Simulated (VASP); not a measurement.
# Al2O3 (R-3c) in VASP: a series of runs

The runs below take Al2O3 through single point, with r2SCAN, PBE.

Program: VASP 6.6.1. These are calculated values, not measurements. Logs are shortened: lines on timing, memory, paths and dates and some standing lists are left out, and cuts for length are marked.

### Step 1. The cell of the first run

It takes space group R-3c (No. 167, trigonal). Conventional cell: a = 4.808 Å, b = 4.808 Å, c = 13.123 Å, α = 90.00°, β = 90.00°, γ = 120.00°. Al (site symmetry 3) has 6 O at 1.87 to 1.99 Å within 2.5 Å. Within 2.9 Å of O (site symmetry 2) lie 4 Al at 1.87 to 1.99 Å and 12 O at 2.55 to 2.89 Å.

### Step 2. Single point, r2SCAN

POSCAR

```
Al2O3
1.0
    2.4039417608      1.3879164236      4.3742070950
   -2.4039417606      1.3879164244      4.3742070946
    0.0000000008     -2.7758328448      4.3742070954
Al O
4 6
Direct
    0.6479213249      0.6479213249      0.6479213249
    0.8520786751      0.8520786751      0.8520786751
    0.1479213249      0.1479213249      0.1479213249
    0.3520786751      0.3520786751      0.3520786751
    0.4436562505      0.0563437495      0.7500000000
    0.9436562505      0.2500000000      0.5563437495
    0.0563437495      0.7500000000      0.4436562505
    0.7500000000      0.4436562505      0.0563437495
    0.2500000000      0.5563437495      0.9436562505
    0.5563437495      0.9436562505      0.2500000000
```

INCAR.step1

```
PREC = Accurate
ENCUT = 660
ISMEAR = -1
SIGMA = 0.01
LREAL = False
LASPH = True
NELM = 120
NBANDS = 35
GGA = PE
ALGO = Normal
EDIFF = 1E-5
LWAVE = True
LCHARG = False
GGA_COMPAT = False
```

INCAR.step2

```
PREC = Accurate
ENCUT = 660
EDIFF = 1E-6
ISMEAR = -1
SIGMA = 0.01
LREAL = False
LASPH = True
NELM = 120
ALGO = Normal
ISIF = 2
LWAVE = False
LCHARG = False
METAGGA = R2SCAN
LMIXTAU = True
NBANDS = 35
ISTART = 1
GGA_COMPAT = False
```

KPOINTS

```
Automatic mesh
0
Gamma
  2 2 2
```

Potentials or basis: VASP PAW PBE potentials, release 64 (Al, O).

Command:

```bash
$ cat potpaw_PBE.64/Al/POTCAR potpaw_PBE.64/O/POTCAR > POTCAR
$ cp INCAR.step1 INCAR
$ mpirun -np 1 vasp_std > vasp.out
$ cp INCAR.step2 INCAR
$ mpirun -np 1 vasp_std > vasp.out
```

OUTCAR:

```text
PREC = Accurate
   ENCUT = 660
   EDIFF = 1E-6
   ISMEAR = -1
   LREAL = False
   LASPH = True
   NELM = 120
   ISIF = 2
   METAGGA = R2SCAN
   ISTART = 1

 ion  position               nearest neighbor table
   1  0.648  0.648  0.648-   6 1.87   9 1.87  10 1.87   5 1.99   7 1.99   8 1.99   2 2.68   4 2.82
                             4 2.82   4 2.82   2 3.25   2 3.25   2 3.25
   2  0.852  0.852  0.852-  10 1.87   9 1.87   6 1.87   7 1.99   5 1.99   8 1.99   1 2.68   3 2.82
                             3 2.82   3 2.82   1 3.25   1 3.25   1 3.25
   3  0.148  0.148  0.148-   5 1.87   8 1.87   7 1.87   6 1.99  10 1.99   9 1.99   4 2.68   2 2.82
                             2 2.82   2 2.82   4 3.25   4 3.25   4 3.25
   4  0.352  0.352  0.352-   7 1.87   8 1.87   5 1.87  10 1.99   6 1.99   9 1.99   3 2.68   1 2.82
                             1 2.82   1 2.82   3 3.25   3 3.25   3 3.25
   5  0.444  0.056  0.750-   3 1.87   4 1.87   1 1.99   2 1.99
   6  0.944  0.250  0.556-   1 1.87   2 1.87   3 1.99   4 1.99
   7  0.056  0.750  0.444-   4 1.87   3 1.87   2 1.99   1 1.99
   8  0.750  0.444  0.056-   3 1.87   4 1.87   1 1.99   2 1.99
   9  0.250  0.556  0.944-   2 1.87   1 1.87   4 1.99   3 1.99
  10  0.556  0.944  0.250-   2 1.87   1 1.87   4 1.99   3 1.99

  LATTYP: Found a trigonal (rhomboedric) cell.
 ALAT       =     5.1806308203
 COS(alpha) =     0.5693617618

  Lattice vectors:

 A1 = (   2.4039417608,   1.3879164236,   4.3742070950)
 A2 = (  -2.4039417606,   1.3879164244,   4.3742070946)
 A3 = (   0.0000000008,  -2.7758328448,   4.3742070954)

Analysis of symmetry for initial positions (statically):
=====================================================================
 Subroutine PRICEL returns:
 Original cell was already a primitive cell.

 Routine SETGRP: Setting up the symmetry group for a
 trigonal (rhombohedral) supercell.

 Subroutine GETGRP returns: Found 12 space group operations
 (whereof  6 operations were pure point group operations)
 out of a pool of 12 trial point group operations.

The static configuration has the point symmetry S_6 .
 The point group associated with its full space group is D_3d.

Analysis of symmetry for dynamics (positions and initial velocities):
=====================================================================
 Subroutine PRICEL returns:
 Original cell was already a primitive cell.

 Routine SETGRP: Setting up the symmetry group for a
 trigonal (rhombohedral) supercell.

 Subroutine GETGRP returns: Found 12 space group operations
 (whereof  6 operations were pure point group operations)
 out of a pool of 12 trial point group operations.

The dynamic configuration has the point symmetry S_6 .
 The point group associated with its full space group is D_3d.

 Subroutine INISYM returns: Found 12 space group operations
 (whereof  6 operations are pure point group operations),
 and found     1 'primitive' translations

----------------------------------------------------------------------------------------

                                     Primitive cell

  volume of cell :      87.5665

  direct lattice vectors                    reciprocal lattice vectors
     2.403941761  1.387916424  4.374207095     0.207991728  0.120084080  0.076204287
    -2.403941761  1.387916424  4.374207095    -0.207991728  0.120084080  0.076204287
     0.000000001 -2.775832845  4.374207095    -0.000000000 -0.240168160  0.076204287

  length of vectors
     5.180630820  5.180630820  5.180630820     0.251967931  0.251967931  0.251967931

  position of ions in fractional coordinates (direct lattice)
     0.647921325  0.647921325  0.647921325
     0.852078675  0.852078675  0.852078675
     0.147921325  0.147921325  0.147921325
     0.352078675  0.352078675  0.352078675
     0.443656250  0.056343750  0.750000000
     0.943656250  0.250000000  0.556343750
     0.056343750  0.750000000  0.443656250
     0.750000000  0.443656250  0.056343750
     0.250000000  0.556343750  0.943656250
     0.556343750  0.943656250  0.250000000

  ion indices of the primitive-cell ions
   primitive index   ion index
                 1           1
                 2           2
                 3           3
                 4           4
                 5           5
                 6           6
                 7           7
                 8           8
                 9           9
                10          10

----------------------------------------------------------------------------------------

 KPOINTS: Automatic mesh

Automatic generation of k-mesh.
 Grid dimensions read from file:
 generate k-points for:    2    2    2

 Generating k-lattice:

  Cartesian coordinates                     Fractional coordinates (reciprocal lattice)
     0.103995864  0.060042040  0.038102144     0.500000000  0.000000000  0.000000000
    -0.103995864  0.060042040  0.038102144    -0.000000000  0.500000000  0.000000000
    -0.000000000 -0.120084080  0.038102144     0.000000000 -0.000000000  0.500000000

  Length of vectors
     0.125983966  0.125983966  0.125983966

  Shift w.r.t. Gamma in fractional coordinates (k-lattice)
     0.000000000  0.000000000  0.000000000

 Subroutine IBZKPT returns following result:
 ===========================================

 Found      4 irreducible k-points:

 Following reciprocal coordinates:
            Coordinates               Weight
  0.000000  0.000000  0.000000      1.000000
  0.500000 -0.000000  0.000000      3.000000
  0.500000  0.500000  0.000000      3.000000
  0.500000  0.500000  0.500000      1.000000
   k-points           NKPTS =      4   k-points in BZ     NKDIM =      4   number of bands    NBANDS=     35
   number of dos      NEDOS =    301   number of ions     NIONS =     10
   total plane-waves  NPLWV = 110592
   dimension x,y,z NGX =    48 NGY =   48 NGZ =   48
   dimension x,y,z NGXF=    96 NGYF=   96 NGZF=   96
   ions per type =               4   6
   NGX,Y,Z   is equivalent  to a cutoff of  15.40, 15.40, 15.40 a.u.
   NGXF,Y,Z  is equivalent  to a cutoff of  30.81, 30.81, 30.81 a.u.
 SYSTEM =  unknown system
   PREC   = accura    normal or accurate (medium, high low for compatibility)
   ISTART =      1    job   : 0-new  1-cont  2-samecut
   ICHARG =      0    charge: 1-file 2-atom 10-const
   ISPIN  =      1    spin polarized calculation?
   LNONCOLLINEAR =      F non collinear calculations
   LSORBIT =      F    spin-orbit coupling
   LASPH  =      T    aspherical Exc in radial PAW
   ENCUT  =  660.0 eV  48.51 Ry    6.96 a.u.  10.85 10.85 10.85*2*pi/ulx,y,z
   NELM   =    120;   NELMIN=  2; NELMDL=  0     # of ELM steps
   EDIFF  = 0.1E-05   stopping-criterion for ELM
   LREAL  =      F    real-space projection
   EDIFFG = 0.1E-04   stopping-criterion for IOM
   NSW    =      0    number of steps for IOM
   IBRION =     -1    ionic relax: 0-MD 1-quasi-New 2-CG
   NFREE  =      0    steps in history (QN), initial steepest desc. (CG)
   ISIF   =      2    stress and relaxation
   ISYM   =      2    0-nonsym 1-usesym 2-fastsym
   POTIM  = 0.5000    time-step for ionic-motion
   TEBEG  =    0.0;   TEEND  =   0.0 temperature during run
   PSTRESS=    0.0 pullay stress
   NELECT =      48.0000    total number of electrons
   NUPDOWN=      -1.0000    fix difference up-down
   EMIN   =  10.00;   EMAX   =-10.00  energy-range for DOS
   EFERMI =   0.00;   METHOD = LEGACY
   ISMEAR =    -1;   SIGMA  =   0.01  broadening in eV -4-tet -1-fermi 0-gaus
   EFERMI_NEDOS =   21; number of points for ismear=-14 and -15
   IALGO  =     38    algorithm
   IMIX   =      4    mixing-type and parameters
     AMIX     =   0.40;   BMIX     =  1.00
     AMIX_MAG =   1.60;   BMIX_MAG =  1.00
  volume/ion in A,a.u.               =       8.76        59.09
  Fermi-wavevector in a.u.,A,eV,Ry     =   1.339808  2.531870 24.423627  1.795086
  Thomas-Fermi vector in A             =   2.468171
   LORBIT       =      0    0 simple, 1 ext, 2 COOP (PROOUT), +10 PAW based schemes
   METAGGA = R2SCAN    functional components
   LHFCALC =     F    Hartree Fock is set to
   AEXX    =    0.0000 exact exchange contribution
   IVDW    =     0    specifies the selected vdW correction
   LEPSILON=     F    determine dielectric tensor
   LRPA    =     F    only Hartree local field effects (RPA)
 non-spin polarized calculation
  energy-cutoff  :      660.00
  volume of cell :       87.57
 maximum number of plane-waves:      3384
 NGX is ok and might be reduce to    48

 number of electron      47.9999998 magnetization

 Free energy of the ion-electron system (eV)
  ---------------------------------------------------
  ext. energy  EPLUGINS =         0.00000000
  ---------------------------------------------------
  free energy    TOTEN  =       -96.19455605 eV

  energy without entropy =      -96.19455605  energy(sigma->0) =      -96.19455605

 E-fermi :   5.6779     XC(G=0): -12.0704

 val. band max:        5.4128682827   @ k =   0.0000   0.0000   0.0000
 cond. band min:      12.1695517060   @ k =   0.0000   0.0000   0.0000
 fundamental gap:      6.7566834233
 Fermi energy:         5.6778718733

 k-point     1 :       0.0000    0.0000    0.0000
  band No.  band energies     occupation
      1     -14.5631      2.00000
      2     -12.3843      2.00000
      3     -12.1287      2.00000
      4     -12.1287      2.00000
      5     -11.8316      2.00000
      6     -11.8316      2.00000
[... 27 lines left out ...]
     34      19.8261      0.00000
     35      20.9396      0.00000

 k-point     2 :       0.5000   -0.0000    0.0000
  band No.  band energies     occupation
      1     -13.4751      2.00000
      2     -13.4751      2.00000
      3     -12.1376      2.00000
      4     -12.1376      2.00000
      5     -12.0166      2.00000
      6     -12.0166      2.00000
[... 27 lines left out ...]
     34      19.0587      0.00000
     35      19.4791      0.00000

 k-point     3 :       0.5000    0.5000    0.0000
  band No.  band energies     occupation
      1     -13.4620      2.00000
      2     -12.8297      2.00000
      3     -12.6394      2.00000
      4     -12.4676      2.00000
      5     -12.2303      2.00000
      6     -11.7840      2.00000
[... 27 lines left out ...]
     34      19.3210      0.00000
     35      19.5487      0.00000

 k-point     4 :       0.5000    0.5000    0.5000
  band No.  band energies     occupation
      1     -13.6153      2.00000
      2     -13.6153      2.00000
      3     -11.9960      2.00000
      4     -11.9960      2.00000
      5     -11.9960      2.00000
      6     -11.9960      2.00000
[... 27 lines left out ...]
     34      18.9659      0.00000
     35      20.7659      0.00000

------------------------ aborting loop because EDIFF is reached ----------------------------------------

  FORCE on cell =-STRESS in cart. coord.  units (eV):
  Direction    XX          YY          ZZ          XY          YZ          ZX
  --------------------------------------------------------------------------------------
  -------------------------------------------------------------------------------------
  Total       -4.5730090     -4.5730090     -4.4472113      0.0000000     -0.0000000     -0.0000000
  in kB      -83.6709674    -83.6709674    -81.3692858      0.0000000     -0.0000000     -0.0000000
  external PRESSURE =     -82.9037402 kB  Pullay stress =       0.0000000 kB

 VOLUME and BASIS-vectors are now :
 -----------------------------------------------------------------------------
  energy-cutoff  :      660.00
  volume of cell :       87.57
      direct lattice vectors                 reciprocal lattice vectors
     2.403941761  1.387916424  4.374207095     0.207991728  0.120084080  0.076204287
    -2.403941761  1.387916424  4.374207095    -0.207991728  0.120084080  0.076204287
     0.000000001 -2.775832845  4.374207095    -0.000000000 -0.240168160  0.076204287

 POSITION                                       TOTAL-FORCE (eV/Angst)
 -----------------------------------------------------------------------------------
      0.00000      0.00000      8.50243         0.000000      0.000000      0.024934
      0.00000      0.00000     11.18151        -0.000000     -0.000000     -0.024934
      0.00000      0.00000      1.94112         0.000000      0.000000      0.024934
      0.00000      0.00000      4.62020        -0.000000     -0.000000     -0.024934
      0.93108     -1.38792      5.46776         0.023407     -0.000000      0.000000
      1.66751      0.11238      7.65486         0.011703      0.020271     -0.000000
     -1.66751     -0.11238      5.46776        -0.011703     -0.020271      0.000000
      0.73643      1.50029      5.46776        -0.011703      0.020271     -0.000000
     -0.73643     -1.50029      7.65486         0.011703     -0.020271      0.000000
     -0.93108      1.38792      7.65486        -0.023407      0.000000     -0.000000
 -----------------------------------------------------------------------------------
    total drift:                                0.000000      0.000000      0.000000

  FREE ENERGIE OF THE ION-ELECTRON SYSTEM (eV)
  ---------------------------------------------------
  free  energy   TOTEN  =       -96.1945560493 eV

  energy  without entropy=      -96.1945560493  energy(sigma->0) =      -96.19455605
```

Run time: 3.2 min. Hardware: 1 thread of Intel Xeon 8259CL, shared host; peak memory 0.34 GiB.

What came out:

```
Free energy            : -96.1946 eV
Pressure               : -8.3 GPa
Largest force          : 0.025 eV/Å
Band gap on the k mesh : 6.76 eV
```

Forces on the atoms (eV/Å):
```
Al   0.000  0.000  0.025
Al   0.000  0.000 -0.025
Al   0.000  0.000  0.025
Al   0.000  0.000 -0.025
O    0.023  0.000  0.000
O    0.012  0.020  0.000
O   -0.012 -0.020  0.000
O   -0.012  0.020  0.000
O    0.012 -0.020  0.000
O   -0.023  0.000  0.000
```

Caveat: the k points lie up to 0.79 Å⁻¹ apart; the PAW data sets were made with another functional, which shifts forces and pressure a little.

(Part 1 of 2 ends here.)
